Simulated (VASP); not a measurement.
# CoSn (P6_3/mmc) in VASP: notebook

The runs below take CoSn through single point, with PBE.

All numbers are computed with VASP 6.6.1; they aren't measurements. Logs are shortened: lines on timing, memory, paths and dates and some standing lists are left out, and cuts for length are marked.

**1. The cell of the first run**

The structure is hexagonal, space group P6_3/mmc (No. 194). Conventional cell: a = 4.398 Å, b = 4.398 Å, c = 5.025 Å, α = 90.00°, β = 90.00°, γ = 120.00°. Co (site symmetry -6m2) has 5 Sn at 2.51 to 2.54 Å within 3.3 Å. Within 3.3 Å of Sn (site symmetry -6m2) lie 5 Co at 2.51 to 2.54 Å.

The cell was built from a structure type or drawn by symmetry, and may not be a known phase.

**2. Single point, PBE**

INCAR

```
PREC     = Accurate       # precision mode
ENCUT    = 520            # plane-wave cutoff, eV
EDIFF    = 1E-6           # SCF threshold, eV
ISMEAR   = 0              # smearing method
SIGMA    = 0.1            # smearing width, eV
LREAL    = F              # projectors in reciprocal space
LASPH    = T              # aspherical terms in the spheres
NELM     = 60             # most SCF steps
ALGO     = Fast           # electronic algorithm
ISIF     = 2              # what is computed and relaxed
LWAVE    = F              # write WAVECAR
LCHARG   = F              # write CHGCAR
GGA      = PE             # functional
NBANDS   = 31             # bands
```

KPOINTS

```
Automatic mesh
0
Gamma
  12 12 10
```

POSCAR

```
CoSn
1.0
    4.3982199135      0.0000000000      0.0000000000
   -2.1991099568      3.8089701765      0.0000000000
    0.0000000000      0.0000000000      5.0246972222
Co Sn
2 2
Direct
    0.6666666667      0.3333333333      0.7500000000
    0.3333333333      0.6666666667      0.2500000000
    0.6666666667      0.3333333333      0.2500000000
    0.3333333333      0.6666666667      0.7500000000
```

Potentials or basis: VASP PAW PBE potentials, release 64 (Co, Sn_d).

Started as:

```bash
$ cat potpaw_PBE.64/Co/POTCAR potpaw_PBE.64/Sn_d/POTCAR > POTCAR
$ mpirun -np 1 vasp_std > vasp.out
```

OUTCAR:

```text
PREC = Accurate
   ENCUT = 520
   EDIFF = 1E-6
   ISMEAR = 0
   LREAL = F
   LASPH = T
   NELM = 60
   ISIF = 2
   GGA = PE

 ion  position               nearest neighbor table
   1  0.667  0.333  0.750-   3 2.51   3 2.51   4 2.54   4 2.54   4 2.54
   2  0.333  0.667  0.250-   4 2.51   4 2.51   3 2.54   3 2.54   3 2.54
   3  0.667  0.333  0.250-   1 2.51   1 2.51   2 2.54   2 2.54   2 2.54   4 3.57   4 3.57   4 3.57
                             4 3.57   4 3.57   4 3.57
   4  0.333  0.667  0.750-   2 2.51   2 2.51   1 2.54   1 2.54   1 2.54   3 3.57   3 3.57   3 3.57
                             3 3.57   3 3.57   3 3.57

  LATTYP: Found a hexagonal cell.
 ALAT       =     4.3982199135
 C/A-ratio  =     1.1424388323

  Lattice vectors:

 A1 = (   4.3982199135,   0.0000000000,   0.0000000000)
 A2 = (  -2.1991099568,   3.8089701765,   0.0000000000)
 A3 = (   0.0000000000,   0.0000000000,   5.0246972222)

Analysis of symmetry for initial positions (statically):
=====================================================================
 Subroutine PRICEL returns:
 Original cell was already a primitive cell.

 Routine SETGRP: Setting up the symmetry group for a
 hexagonal supercell.

 Subroutine GETGRP returns: Found 24 space group operations
 (whereof 12 operations were pure point group operations)
 out of a pool of 24 trial point group operations.

The static configuration has the point symmetry D_3d.
 The point group associated with its full space group is D_6h.

Analysis of symmetry for dynamics (positions and initial velocities):
=====================================================================
 Subroutine PRICEL returns:
 Original cell was already a primitive cell.

 Routine SETGRP: Setting up the symmetry group for a
 hexagonal supercell.

 Subroutine GETGRP returns: Found 24 space group operations
 (whereof 12 operations were pure point group operations)
 out of a pool of 24 trial point group operations.

The dynamic configuration has the point symmetry D_3d.
 The point group associated with its full space group is D_6h.

 Subroutine INISYM returns: Found 24 space group operations
 (whereof 12 operations are pure point group operations),
 and found     1 'primitive' translations

[... 91 lines left out ...]
   ICHARG =      2    charge: 1-file 2-atom 10-const
   ISPIN  =      1    spin polarized calculation?
   LNONCOLLINEAR =      F non collinear calculations
   LSORBIT =      F    spin-orbit coupling
   LASPH  =      T    aspherical Exc in radial PAW
   ENCUT  =  520.0 eV  38.22 Ry    6.18 a.u.   8.18  8.18  9.34*2*pi/ulx,y,z
   NELM   =     60;   NELMIN=  2; NELMDL= -5     # of ELM steps
   EDIFF  = 0.1E-05   stopping-criterion for ELM
   LREAL  =      F    real-space projection
   EDIFFG = 0.1E-04   stopping-criterion for IOM
   NSW    =      0    number of steps for IOM
   IBRION =     -1    ionic relax: 0-MD 1-quasi-New 2-CG
   NFREE  =      0    steps in history (QN), initial steepest desc. (CG)
   ISIF   =      2    stress and relaxation
   ISYM   =      2    0-nonsym 1-usesym 2-fastsym
   POTIM  = 0.5000    time-step for ionic-motion
   TEBEG  =    0.0;   TEEND  =   0.0 temperature during run
   PSTRESS=    0.0 pullay stress
   NELECT =      46.0000    total number of electrons
   NUPDOWN=      -1.0000    fix difference up-down
   EMIN   =  10.00;   EMAX   =-10.00  energy-range for DOS
   EFERMI =   0.00;   METHOD = LEGACY
   ISMEAR =     0;   SIGMA  =   0.10  broadening in eV -4-tet -1-fermi 0-gaus
   EFERMI_NEDOS =   21; number of points for ismear=-14 and -15
   IALGO  =     68    algorithm
   IMIX   =      4    mixing-type and parameters
     AMIX     =   0.40;   BMIX     =  1.00
     AMIX_MAG =   1.60;   BMIX_MAG =  1.00
  volume/ion in A,a.u.               =      21.04       142.01
  Fermi-wavevector in a.u.,A,eV,Ry     =   1.338431  2.529268 24.373442  1.791397
  Thomas-Fermi vector in A             =   2.466902
   LORBIT       =      0    0 simple, 1 ext, 2 COOP (PROOUT), +10 PAW based schemes
   GGA     = PE    functional components
   LHFCALC =     F    Hartree Fock is set to
   AEXX    =    0.0000 exact exchange contribution
   IVDW    =     0    specifies the selected vdW correction
   LEPSILON=     F    determine dielectric tensor
   LRPA    =     F    only Hartree local field effects (RPA)
 non-spin polarized calculation
 RMM-DIIS sequential band-by-band and
 Gauss-broadening in eV      SIGMA  =   0.10
  energy-cutoff  :      520.00
  volume of cell :       84.18
 maximum number of plane-waves:      2281
 NGX is ok and might be reduce to    36
   NGX = 17   NGY = 17   NGZ = 19

 number of electron      45.9999982 magnetization

 Free energy of the ion-electron system (eV)
  ---------------------------------------------------
  ext. energy  EPLUGINS =         0.00000000
  ---------------------------------------------------
  free energy    TOTEN  =       -19.97625672 eV

  energy without entropy =      -19.95563551  energy(sigma->0) =      -19.96594611

 E-fermi :   6.8483     XC(G=0): -10.4640

 val. band max:        6.8402689560   @ k =   0.3333   0.3333   0.4000
 cond. band min:       6.8491914698   @ k =   0.2500  -0.0000   0.0000
 fundamental gap:      0.0089225138
 Fermi energy:         6.8483035806

 k-point     1 :       0.0000    0.0000    0.0000
  band No.  band energies     occupation
      1     -14.1457      2.00000
      2     -14.1071      2.00000
      3     -14.0641      2.00000
      4     -14.0641      2.00000
      5     -14.0580      2.00000
      6     -14.0580      2.00000
[... 805 lines left out ...]
     30      14.2546      0.00000
     31      15.0152      0.00000

 [... further k-points ...]
[... 5 lines left out ...]
  --------------------------------------------------------------------------------------
  -------------------------------------------------------------------------------------
  Total       -0.0195398     -0.0195398     -0.0188846      0.0000000     -0.0000000      0.0000000
  in kB       -0.3719092     -0.3719092     -0.3594383      0.0000000     -0.0000000      0.0000000
  external PRESSURE =      -0.3677523 kB  Pullay stress =       0.0000000 kB

 VOLUME and BASIS-vectors are now :
 -----------------------------------------------------------------------------
  energy-cutoff  :      520.00
  volume of cell :       84.18
      direct lattice vectors                 reciprocal lattice vectors
     4.398219914  0.000000000  0.000000000     0.227364711  0.131269077  0.000000000
    -2.199109957  3.808970176  0.000000000     0.000000000  0.262538154  0.000000000
     0.000000000  0.000000000  5.024697222     0.000000000  0.000000000  0.199016967

 POSITION                                       TOTAL-FORCE (eV/Angst)
 -----------------------------------------------------------------------------------
      2.19911      1.26966      3.76852         0.000000      0.000000      0.000000
     -0.00000      2.53931      1.25617        -0.000000      0.000000      0.000000
      2.19911      1.26966      1.25617        -0.000000      0.000000      0.000000
     -0.00000      2.53931      3.76852         0.000000     -0.000000      0.000000
 -----------------------------------------------------------------------------------
    total drift:                                0.000000      0.000000      0.000000

  FREE ENERGIE OF THE ION-ELECTRON SYSTEM (eV)
  ---------------------------------------------------
  free  energy   TOTEN  =       -19.9762567153 eV

  energy  without entropy=      -19.9556355097  energy(sigma->0) =      -19.96594611
```

Wall time 3.2 min (1 thread of Intel Xeon 6975P-C (Granite Rapids), shared host); peak memory 0.4 GiB.

What came out:

* Free energy: -19.9763 eV
* Pressure: 0.0 GPa
* Band gap on the k mesh: zero (bands 23 and 24 overlap by 3.27 eV)

Levels at points of the mesh, in eV from the Fermi level:
```
           k point  band 20  band 21  band 22  band 23  band 24  band 25  band 26  band 27
(0.00, 0.00, 0.00)    -0.82    -0.55    -0.55     0.75     1.67     1.67     3.17     4.26
(0.50, 0.00, 0.00)    -0.77    -0.47    -0.43    -0.30     0.33     1.07     1.37     1.68
(0.00, 0.00, 0.50)    -0.59    -0.59    -0.59     2.99     2.99     3.29     3.29     3.29
(0.50, 0.00, 0.50)    -0.64    -0.61    -0.61    -0.27    -0.27     1.41     1.41     3.77
```

Caveat: spin-orbit coupling is left out, which moves the levels of the heavy elements; the run has no spin polarisation.

**3. Single point, PBE**

INCAR

```
SYSTEM = CoSn
ALGO     = Fast           ! electronic algorithm
EDIFF    = 1E-6           ! SCF threshold, eV
ENCUT    = 520            ! plane-wave cutoff, eV
GGA      = PE             ! functional
ISIF     = 2              ! what is computed and relaxed
ISMEAR   = 0              ! smearing method
LASPH    = .True.         ! aspherical terms in the spheres
LCHARG   = .False.        ! write CHGCAR
LREAL    = .False.        ! projectors in reciprocal space
LWAVE    = .False.        ! write WAVECAR
NBANDS   = 31             ! bands
NELM     = 80             ! most SCF steps
PREC     = Accurate       ! precision mode
SIGMA    = 0.1            ! smearing width, eV
```

KPOINTS

```
k-points
0
Gamma
  12 12 10
  0 0 0
```

POSCAR is that of step 2.

Potentials or basis: VASP PAW PBE potentials, release 64 (Co, Sn_d).

Started as:

```bash
$ cat potpaw_PBE.64/Co/POTCAR potpaw_PBE.64/Sn_d/POTCAR > POTCAR
$ mpirun -np 1 vasp_std > vasp.out
```

OUTCAR:

```text
SYSTEM = CoSn
   EDIFF = 1E-6
   ENCUT = 520
   GGA = PE
   ISIF = 2
   ISMEAR = 0
   LASPH = .True.
   LREAL = .False.
   NELM = 80
   PREC = Accurate

 ion  position               nearest neighbor table
   1  0.667  0.333  0.750-   3 2.51   3 2.51   4 2.54   4 2.54   4 2.54
   2  0.333  0.667  0.250-   4 2.51   4 2.51   3 2.54   3 2.54   3 2.54
   3  0.667  0.333  0.250-   1 2.51   1 2.51   2 2.54   2 2.54   2 2.54   4 3.57   4 3.57   4 3.57
                             4 3.57   4 3.57   4 3.57
   4  0.333  0.667  0.750-   2 2.51   2 2.51   1 2.54   1 2.54   1 2.54   3 3.57   3 3.57   3 3.57
                             3 3.57   3 3.57   3 3.57

  LATTYP: Found a hexagonal cell.
 ALAT       =     4.3982199135
 C/A-ratio  =     1.1424388323

  Lattice vectors:

 A1 = (   4.3982199135,   0.0000000000,   0.0000000000)
 A2 = (  -2.1991099568,   3.8089701765,   0.0000000000)
 A3 = (   0.0000000000,   0.0000000000,   5.0246972222)

Analysis of symmetry for initial positions (statically):
=====================================================================
 Subroutine PRICEL returns:
 Original cell was already a primitive cell.

 Routine SETGRP: Setting up the symmetry group for a
 hexagonal supercell.
[... 171 lines left out ...]
  free energy    TOTEN  =       -19.97625672 eV

  energy without entropy =      -19.95563551  energy(sigma->0) =      -19.96594611

 E-fermi :   6.8483     XC(G=0): -10.4640

 val. band max:        6.8402689560   @ k =   0.3333   0.3333   0.4000
 cond. band min:       6.8491914698   @ k =   0.2500  -0.0000   0.0000
 fundamental gap:      0.0089225138
 Fermi energy:         6.8483035806

 k-point     1 :       0.0000    0.0000    0.0000
  band No.  band energies     occupation
      1     -14.1457      2.00000
      2     -14.1071      2.00000
      3     -14.0641      2.00000
      4     -14.0641      2.00000
      5     -14.0580      2.00000
      6     -14.0580      2.00000
[... 805 lines left out ...]
     30      14.2546      0.00000
     31      15.0152      0.00000

 [... further k-points ...]
[... 5 lines left out ...]
  --------------------------------------------------------------------------------------
  -------------------------------------------------------------------------------------
  Total       -0.0195398     -0.0195398     -0.0188846      0.0000000     -0.0000000      0.0000000
  in kB       -0.3719092     -0.3719092     -0.3594383      0.0000000     -0.0000000      0.0000000
  external PRESSURE =      -0.3677523 kB  Pullay stress =       0.0000000 kB

 VOLUME and BASIS-vectors are now :
 -----------------------------------------------------------------------------
  energy-cutoff  :      520.00
  volume of cell :       84.18
      direct lattice vectors                 reciprocal lattice vectors
     4.398219914  0.000000000  0.000000000     0.227364711  0.131269077  0.000000000
    -2.199109957  3.808970176  0.000000000     0.000000000  0.262538154  0.000000000
     0.000000000  0.000000000  5.024697222     0.000000000  0.000000000  0.199016967

 POSITION                                       TOTAL-FORCE (eV/Angst)
 -----------------------------------------------------------------------------------
      2.19911      1.26966      3.76852         0.000000      0.000000      0.000000
     -0.00000      2.53931      1.25617        -0.000000      0.000000      0.000000
      2.19911      1.26966      1.25617        -0.000000      0.000000      0.000000
     -0.00000      2.53931      3.76852         0.000000     -0.000000      0.000000
 -----------------------------------------------------------------------------------
    total drift:                                0.000000      0.000000      0.000000

  FREE ENERGIE OF THE ION-ELECTRON SYSTEM (eV)
  ---------------------------------------------------
  free  energy   TOTEN  =       -19.9762567153 eV

  energy  without entropy=      -19.9556355097  energy(sigma->0) =      -19.96594611
```

Wall time 2.9 min (1 thread of Intel Xeon 6975P-C (Granite Rapids), shared host); peak memory 0.4 GiB.

Results:

```
Free energy            : -19.9763 eV
Pressure               : 0.0 GPa
Band gap on the k mesh : zero (bands 23 and 24 overlap by 3.27 eV)
```

Levels at points of the mesh, in eV from the Fermi level:
```tsv
k point	band 20	band 21	band 22	band 23	band 24	band 25	band 26	band 27
(0.00, 0.00, 0.00)	-0.82	-0.55	-0.55	0.75	1.67	1.67	3.17	4.26
(0.50, 0.00, 0.00)	-0.77	-0.47	-0.43	-0.30	0.33	1.07	1.37	1.68
(0.00, 0.00, 0.50)	-0.59	-0.59	-0.59	2.99	2.99	3.29	3.29	3.29
(0.50, 0.00, 0.50)	-0.64	-0.61	-0.61	-0.27	-0.27	1.41	1.41	3.77
```

Caveat: spin-orbit coupling is left out, which moves the levels of the heavy elements; the run has no spin polarisation.

**4. Single point, PBE, collinear spin, ferromagnetic start**

This run uses another cell than the first one, of 20.97 Å³/atom.

INCAR

```
SYSTEM = CoSn
  PREC = Accurate
  ENCUT = 520
  EDIFF = 1E-6
  ISMEAR = 0
  SIGMA = 0.1
  LREAL = .FALSE.
  LASPH = .TRUE.
  NELM = 150
  ALGO = Normal
  ISIF = 2
  LWAVE = .FALSE.
  LCHARG = .TRUE.
  ISPIN = 2
  MAGMOM = 3 3 0 0
  LORBIT = 11
  LMAXMIX = 4
  GGA = PE
  LELF = .TRUE.
  LVHAR = .TRUE.
  NBANDS = 35
```

KPOINTS

```
Automatic mesh
0
G
  6 6 4
  0 0 0
```

POSCAR

```
CoSn
1.0
    4.3888085758      0.0000000000      0.0000000000
   -2.1944042879      3.8008197190      0.0000000000
    0.0000000000      0.0000000000      5.0285681485
Co Sn
2 2
Direct
    0.6666666667      0.3333333333     -0.0625019757
    0.3333333333      0.6666666667      0.4374980243
    0.6666666667      0.3333333333      0.4375019757
    0.3333333333      0.6666666667      0.9375019757
```

Started as:

```bash
$ cat potpaw_PBE.64/Co/POTCAR potpaw_PBE.64/Sn_d/POTCAR > POTCAR
$ mpirun -np 1 vasp_std > vasp.out
```

Run time: 1.8 min. Hardware: 1 thread of Intel Xeon 6975P-C (Granite Rapids), shared host; peak memory 0.3 GiB.

The run converged. Its results:

```yaml
Free_energy: -19.9787 eV
Pressure: 0.2 GPa
Net_moment: 0.04 μB per cell
Site_moments: Co +0.02; Sn -0.00 μB
Valence_electrons_inside_the_program's_atomic_spheres: Co 8.26; Sn 12.41
```

Stress tensor (GPa, compression positive):
```
0.31 0.00 0.00
0.00 0.31 0.00
0.00 0.00 0.01
```

Levels at points of the mesh, in eV from the Fermi level:
Spin up:
```
           k point  band 21  band 22  band 23  band 24  band 25  band 26
(0.00, 0.00, 0.00)    -0.57    -0.57     0.74     1.69     1.69     3.21
(0.50, 0.00, 0.00)    -0.49    -0.44    -0.31     0.33     1.05     1.36
(0.00, 0.00, 0.50)    -0.60    -0.60     3.03     3.03     3.31     3.31
(0.50, 0.00, 0.50)    -0.63    -0.63    -0.29    -0.29     1.41     1.41
```
Spin down:
| k point | band 19 | band 20 | band 21 | band 22 | band 23 | band 24 | band 25 | band 26 | band 27 | band 28 |
| --- | --- | --- | --- | --- | --- | --- | --- | --- | --- | --- |
| (0.00, 0.00, 0.00) | -1.07 | -0.81 | -0.54 | -0.54 | 0.75 | 1.70 | 1.70 | 3.22 | 4.29 | 4.76 |
| (0.50, 0.00, 0.00) | -0.81 | -0.77 | -0.47 | -0.42 | -0.30 | 0.34 | 1.06 | 1.37 | 1.70 | 3.33 |
| (0.00, 0.00, 0.50) | -0.58 | -0.58 | -0.58 | -0.58 | 3.03 | 3.03 | 3.32 | 3.32 | 3.32 | 3.32 |
| (0.50, 0.00, 0.50) | -0.64 | -0.64 | -0.61 | -0.61 | -0.26 | -0.26 | 1.42 | 1.42 | 3.79 | 3.79 |

Caveat: spin-orbit coupling is left out, which moves the levels of the heavy elements.
